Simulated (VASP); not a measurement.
# Ti12B24H (a cell with a defect) in VASP: further runs, part 2 of 2

VASP 6.6.1.

### Step 3. Single point, PBE

The input, INCAR:

```
PREC = Accurate
ENCUT = 420
EDIFF = 1E-6
ISMEAR = 1
SIGMA = 0.1
LREAL = Auto
LASPH = T
NELM = 120
ALGO = Normal
ISIF = 2
LWAVE = F
LCHARG = T
GGA = PE
LELF = T
LVHAR = T
NBANDS = 132
GGA_COMPAT = F
```

The input, KPOINTS:

```
regular mesh
0
Gamma
  1 1 1
```

The input, POSCAR:

```
Ti12B24H
1.0
    6.0635047500      0.0000000600      0.0000000000
   -4.5476286400      7.8767236800      0.0000000000
    0.0000000000      0.0000000000      6.4483601500
Ti B H
12 24 1
Direct
   -0.0075982474     -0.0117641552      0.0174242749
    0.0037344827      0.0041879087      0.5049285282
    0.0108405799      0.3471802631      0.0136609926
   -0.0109682522      0.3271447756      0.5081313580
   -0.0051442689      0.6649741965      0.0050212766
   -0.0012054690      0.6674229304      0.5124026765
    0.5055474575      0.0051790530      0.0042832595
    0.4859861447     -0.0068905590      0.5102142131
    0.4889251230      0.3269582729      0.0081409845
    0.5089554119      0.3396633014      0.5063692046
    0.5000065830      0.6678294407      0.0112123080
    0.4954212819      0.6652476567      0.5061452717
    0.1603767567      0.2212384313      0.2505671151
    0.3334765918      0.1103636506      0.2494807924
    0.1652908567      0.2237917771      0.7445233964
    0.3331461526      0.1107852726      0.7505308152
    0.1614550637      0.5555793459      0.2523255467
    0.3350408746      0.4451119682      0.2502012857
    0.1600726652      0.5557316936      0.7513057409
    0.3339140754      0.4447215774      0.7511940846
    0.1606864979      0.8869535449      0.2532980420
    0.3343922406      0.7772562843      0.2528343582
    0.1595832734      0.8870612039      0.7519787802
    0.3324771030      0.7775009292      0.7489347505
    0.6611202641      0.2211237859      0.2497735800
    0.8347816569      0.1115202190      0.2544077815
    0.6579482391      0.2218860317      0.7465333648
    0.8269907084      0.1083221889      0.7376904964
    0.6601100574      0.5551615288      0.2517495863
    0.8338323480      0.4450733696      0.2530229333
    0.6596946427      0.5534859591      0.7495297855
    0.8338243972      0.4446339738      0.7498821231
    0.6605992023      0.8880730421      0.2498923699
    0.8327510431      0.7759940806      0.2515079745
    0.6578146041      0.8855923153      0.7492486287
    0.8332231192      0.7762606889      0.7530398252
   -0.0693782960      0.1456133350     -0.0802472238
```

Potentials or basis: VASP PAW PBE potentials, release 64 (Ti_sv, B, H).

Launch:

```sh
> cat potpaw_PBE.64/Ti_sv/POTCAR potpaw_PBE.64/B/POTCAR potpaw_PBE.64/H/POTCAR > POTCAR
> mpirun -np 1 vasp_gam > vasp.out
```

OUTCAR:

```text
PREC = Accurate
   ENCUT = 420
   EDIFF = 1E-6
   ISMEAR = 1
   LREAL = Auto
   LASPH = T
   NELM = 120
   ISIF = 2
   GGA = PE

 ion  position               nearest neighbor table
   1  0.992  0.988  0.017-  37 1.77  34 2.25  21 2.27  33 2.30  14 2.34  26 2.36  13 2.37  36 2.39
                            23 2.40  35 2.47  16 2.48
   2  0.004  0.004  0.505-  28 2.31  15 2.32  16 2.35  23 2.36  26 2.37  13 2.37  21 2.39  14 2.39
                            35 2.40  36 2.40  34 2.43  33 2.44
   3  0.011  0.347  0.014-  37 1.75  17 2.25  18 2.29  30 2.30  13 2.35  19 2.36  25 2.39  20 2.40
[... 439 lines left out ...]
  Total       11.6179110     17.6212002     -1.6264775      2.4978902     -0.0404770      1.4252653
  in kB       60.4393809     91.6700458     -8.4613570     12.9946714     -0.2105720      7.4145992
  external PRESSURE =      47.8826899 kB  Pullay stress =       0.0000000 kB

 VOLUME and BASIS-vectors are now :
 -----------------------------------------------------------------------------
  energy-cutoff  :      420.00
  volume of cell :      307.98
      direct lattice vectors                 reciprocal lattice vectors
     6.063504750  0.000000060  0.000000000     0.164921120  0.095217255  0.000000000
    -4.547628640  7.876723680  0.000000000    -0.000000001  0.126956338  0.000000000
     0.000000000  0.000000000  6.448360150     0.000000000  0.000000000  0.155078187

 POSITION                                       TOTAL-FORCE (eV/Angst)
 -----------------------------------------------------------------------------------
      1.52330      7.78406      0.11236         0.045053      0.014632      0.008545
      0.00360      0.03299      3.25596         0.003548     -0.004310     -0.017083
     -1.51311      2.73464      0.08809         0.031129      0.032868     -0.022365
      4.50927      2.57683      3.27661         0.004657     -0.002990      0.012965
      3.00826      5.23782      0.03238        -0.004815     -0.014673     -0.001310
      3.02100      5.25711      3.30416         0.021626      0.024370     -0.008221
[... 29 lines left out ...]
      1.52211      6.11439      4.85587         0.005344      0.008789      0.008151
      4.98063      1.14696      5.93090        -0.344828     -0.179536      0.046295
 -----------------------------------------------------------------------------------
    total drift:                               -0.003040     -0.001594      0.001991

  FREE ENERGIE OF THE ION-ELECTRON SYSTEM (eV)
  ---------------------------------------------------
  free  energy   TOTEN  =      -288.7252644444 eV

  energy  without entropy=     -288.7115867174  energy(sigma->0) =     -288.72070520
```

Wall time 2.9 min (1 thread of Intel Xeon (Emerald Rapids), shared host); peak memory 0.33 GiB.

Results:

```
Free energy            : -288.7253 eV
Pressure               : 4.8 GPa
Largest force          : 0.392 eV/Å
Band gap on the k mesh : zero (an odd number of electrons rules out a gap without spin polarisation)
```

Forces on the atoms (eV/Å):
```
Ti   0.045  0.015  0.009
Ti   0.004 -0.004 -0.017
Ti   0.031  0.033 -0.022
Ti   0.005 -0.003  0.013
Ti  -0.005 -0.015 -0.001
Ti   0.022  0.024 -0.008
Ti   0.005  0.000 -0.022
Ti   0.016  0.010  0.008
Ti   0.009 -0.001  0.015
Ti   0.007  0.008 -0.018
Ti   0.029  0.028 -0.008
Ti  -0.003 -0.014 -0.003
B    0.017  0.003 -0.011
B    0.011  0.012 -0.003
B   -0.010 -0.011  0.037
B   -0.009  0.009  0.020
B    0.017 -0.004  0.004
B    0.009  0.016  0.003
B    0.014 -0.003 -0.009
B   -0.002  0.006  0.004
B    0.014 -0.001 -0.001
B    0.010  0.014  0.005
B    0.010  0.000  0.013
B    0.007  0.005  0.000
B    0.015 -0.004  0.000
B    0.006  0.011  0.018
B    0.000  0.000 -0.015
B   -0.007  0.009 -0.045
B    0.019 -0.003 -0.006
B    0.005  0.014 -0.003
B    0.011 -0.004  0.005
B    0.003  0.010 -0.006
B    0.014  0.007  0.004
B    0.014  0.012 -0.001
B    0.007 -0.009 -0.010
B    0.005  0.009  0.008
H   -0.345 -0.180  0.046
```

Levels at points of the mesh, in eV from the Fermi level:
```csv
k point,band 106,band 107,band 108,band 109,band 110,band 111
"(0.00, 0.00, 0.00)",-0.37,-0.31,-0.15,0.00,0.21,0.22
```

Caveat: the k points lie up to 1.06 Å⁻¹ apart, too coarse for converged energies and pressures of a metal; an odd number of electrons without spin polarisation forces a metal; a magnetic or distorted state may lie lower.

### Step 4. Single point, PBE

The input, INCAR:

```
SYSTEM = Ti12B24H
PREC     = Accurate       ! precision mode
ENCUT    = 420            ! plane-wave cutoff, eV
EDIFF    = 1E-6           ! SCF threshold, eV
ISMEAR   = 1              ! smearing method
SIGMA    = 0.1            ! smearing width, eV
LREAL    = Auto         
LASPH    = .TRUE.         ! aspherical terms in the spheres
NELM     = 120            ! most SCF steps
ALGO     = Normal         ! electronic algorithm
ISIF     = 2              ! what is computed and relaxed
LWAVE    = .FALSE.        ! write WAVECAR
LCHARG   = .FALSE.        ! write CHGCAR
GGA      = PE             ! functional
NBANDS   = 132            ! bands
GGA_COMPAT= .FALSE.
```

The input, KPOINTS:

```
regular mesh
0
G
  1 1 1
  0 0 0
```

The input, POSCAR:

```
Ti12B24H
1.0
    6.0635047500      0.0000000600      0.0000000000
   -4.5476286400      7.8767236800      0.0000000000
    0.0000000000      0.0000000000      6.4483601500
Ti B H
12 24 1
Direct
   -0.0109277732     -0.0074501852      0.0068732633
    0.0022225183      0.0028842194      0.5136203067
   -0.0086921144      0.3329511648      0.0145568796
    0.0020089136      0.3344481664      0.5078689646
    0.0067011688      0.6712892856      0.0105440561
   -0.0086795633      0.6623850410      0.5100637016
    0.5014613654      0.0021111680      0.0115739135
    0.4942913746     -0.0030201072      0.5048332184
    0.5096685626      0.3387590601      0.0073914182
    0.4928288844      0.3308933967      0.5139664409
    0.4901663771      0.6619394399      0.0098116771
    0.5057028906      0.6707034361      0.5105367167
    0.1620103099      0.2222321177      0.2559298390
    0.3340724801      0.1100355883      0.2501065861
    0.1619248866      0.2217070836      0.7441814287
    0.3355141643      0.1089817057      0.7441682616
    0.1618020021      0.5559538534      0.2473001695
    0.3334947682      0.4434894626      0.2474821316
    0.1628257008      0.5562277109      0.7476970497
    0.3356372242      0.4459052482      0.7442487781
    0.1628248953      0.8885716750      0.2487958436
    0.3335310607      0.7771192912      0.2471717969
    0.1625311219      0.8887238656      0.7476488166
    0.3336567218      0.7770709995      0.7478268360
    0.6622241509      0.2224481869      0.2485810918
    0.8337566365      0.1103870790      0.2497853569
    0.6620950052      0.2226543497      0.7492834165
    0.8292005793      0.1079544912      0.7464225703
    0.6631191803      0.5564873167      0.2481250303
    0.8337088428      0.4444416711      0.2497491888
    0.6633042509      0.5559611726      0.7461536676
    0.8340143221      0.4444030342      0.7488810837
    0.6610798425      0.8881134267      0.2476464691
    0.8333941887      0.7768336625      0.2494374820
    0.6613469118      0.8877896495      0.7473441398
    0.8335793038      0.7768890435      0.7467423563
    0.1675190361      0.2183587395     -0.0381917712
```

Potentials or basis: VASP PAW PBE potentials, release 64 (Ti_sv, B, H).

Launch:

```sh
> cat potpaw_PBE.64/Ti_sv/POTCAR potpaw_PBE.64/B/POTCAR potpaw_PBE.64/H/POTCAR > POTCAR
> mpirun -np 1 vasp_gam > vasp.out
```

OUTCAR:

```text
SYSTEM = Ti12B24H
   PREC = Accurate
   ENCUT = 420
   EDIFF = 1E-6
   ISMEAR = 1
   LREAL = Auto
   LASPH = .TRUE.
   NELM = 120
   ISIF = 2
   GGA = PE

 ion  position               nearest neighbor table
   1  0.989  0.993  0.007-  37 1.80  34 2.31  33 2.32  21 2.33  26 2.34  36 2.39  14 2.40  35 2.40
                            23 2.41  13 2.42  28 2.42  15 2.48  16 2.49
   2  0.002  0.003  0.514-  15 2.28  28 2.30  16 2.30  23 2.30  36 2.33  35 2.34  13 2.40  26 2.43
                            14 2.43  21 2.44  34 2.46  33 2.48
   3  0.991  0.333  0.015-  37 1.86  30 2.28  25 2.29  17 2.31  26 2.32  18 2.34  13 2.36  32 2.42
                            27 2.43  19 2.46  28 2.48  15 2.49  20 2.51
[... 439 lines left out ...]
  in kB       69.9410070     92.4279004    -24.0441882      8.8269741      1.7959576     -1.6624880
  external PRESSURE =      46.1082397 kB  Pullay stress =       0.0000000 kB

 VOLUME and BASIS-vectors are now :
 -----------------------------------------------------------------------------
  energy-cutoff  :      420.00
  volume of cell :      307.98
      direct lattice vectors                 reciprocal lattice vectors
     6.063504750  0.000000060  0.000000000     0.164921120  0.095217255  0.000000000
    -4.547628640  7.876723680  0.000000000    -0.000000001  0.126956338  0.000000000
     0.000000000  0.000000000  6.448360150     0.000000000  0.000000000  0.155078187

 POSITION                                       TOTAL-FORCE (eV/Angst)
 -----------------------------------------------------------------------------------
      1.48350      7.81804      0.04432         0.004867      0.004263     -0.007530
      0.00036      0.02272      3.31201        -0.006459     -0.002586     -0.012333
      4.49666      2.62256      0.09387        -0.006327      0.006467     -0.009853
     -1.50877      2.63436      3.27492        -0.005097     -0.006400     -0.010181
     -3.01214      5.28756      0.06799        -0.004393     -0.010677     -0.006469
      2.99859      5.21742      3.28907         0.012757     -0.004236     -0.004899
[... 29 lines left out ...]
      1.52141      6.11934      4.81526         0.007040      0.001587      0.007431
      0.02274      1.71995      6.20209         0.005559     -0.002563      0.003461
 -----------------------------------------------------------------------------------
    total drift:                               -0.001243      0.000769      0.000482

  FREE ENERGIE OF THE ION-ELECTRON SYSTEM (eV)
  ---------------------------------------------------
  free  energy   TOTEN  =      -289.1240942030 eV

  energy  without entropy=     -289.1212465790  energy(sigma->0) =     -289.12314500
```

stdout:

```text
POSCAR found type information on POSCAR TiB H
 POSCAR found :  3 types and      37 ions
 scaLAPACK will be used
 LDA part: xc-table for (Slater+PW92), standard interpolation
 POSCAR, INCAR and KPOINTS ok, starting setup
 FFT: planning ... GRIDC
 FFT: planning ... GRID_SOFT
 FFT: planning ... GRID
 WAVECAR not read
 entering main loop
```

It took 2.6 min on 1 thread of Intel Xeon 8481C, shared host; peak memory 0.33 GiB.

Results:

```yaml
Free_energy: -289.1241 eV
Pressure: 4.6 GPa
Largest_force: 0.021 eV/Å
Band_gap_on_the_k_mesh: zero (an odd number of electrons rules out a gap without spin polarisation)
```

Forces on the atoms (eV/Å):
```
Ti   0.005  0.004 -0.008
Ti  -0.006 -0.003 -0.012
Ti  -0.006  0.006 -0.010
Ti  -0.005 -0.006 -0.010
Ti  -0.004 -0.011 -0.006
Ti   0.013 -0.004 -0.005
Ti   0.004 -0.003 -0.015
Ti  -0.001  0.008 -0.012
Ti   0.014  0.012 -0.012
Ti  -0.006  0.006 -0.015
Ti   0.004 -0.001 -0.012
Ti   0.000 -0.007 -0.012
B    0.013 -0.016 -0.001
B   -0.009  0.009  0.005
B    0.006 -0.009  0.007
B   -0.010  0.007 -0.006
B    0.005 -0.010  0.005
B   -0.005  0.015  0.005
B   -0.003 -0.007  0.002
B   -0.003  0.012  0.010
B   -0.008 -0.006  0.010
B    0.005  0.004  0.012
B   -0.005 -0.006  0.007
B    0.004  0.004  0.005
B    0.009 -0.007  0.006
B   -0.007  0.008  0.000
B    0.009 -0.002  0.004
B   -0.005  0.008 -0.001
B   -0.002 -0.007  0.005
B   -0.003  0.009  0.008
B   -0.002 -0.007  0.006
B   -0.002  0.005  0.006
B   -0.006 -0.003  0.013
B    0.010  0.000  0.006
B   -0.011 -0.001  0.006
B    0.007  0.002  0.007
H    0.006 -0.003  0.003
```

Caveat: the k points lie up to 1.06 Å⁻¹ apart, too coarse for converged energies and pressures of a metal; an odd number of electrons without spin polarisation forces a metal; a magnetic or distorted state may lie lower.

### Step 5. The runs side by side

```tsv
cell	gap on the mesh (eV)	pressure (GPa)	largest force (eV/Å)
as given, atomic positions A	none	4.6	0.03
as given, atomic positions B	none	4.8	0.39
as given, atomic positions C	none	4.6	0.02
```

Alike in all rows: task single point; level PBE; potentials or basis VASP PAW PBE potentials, release 64 (Ti_sv, B, H); no spin polarisation; k mesh 1 × 1 × 1; cutoff (eV) 420; smearing methfessel-paxton 0.1 eV.

Caveats: all runs use coarse meshes; an odd number of electrons without spin polarisation forces a metal; a magnetic or distorted state may lie lower.

Absolute energies hang on the potentials; compare differences alone.
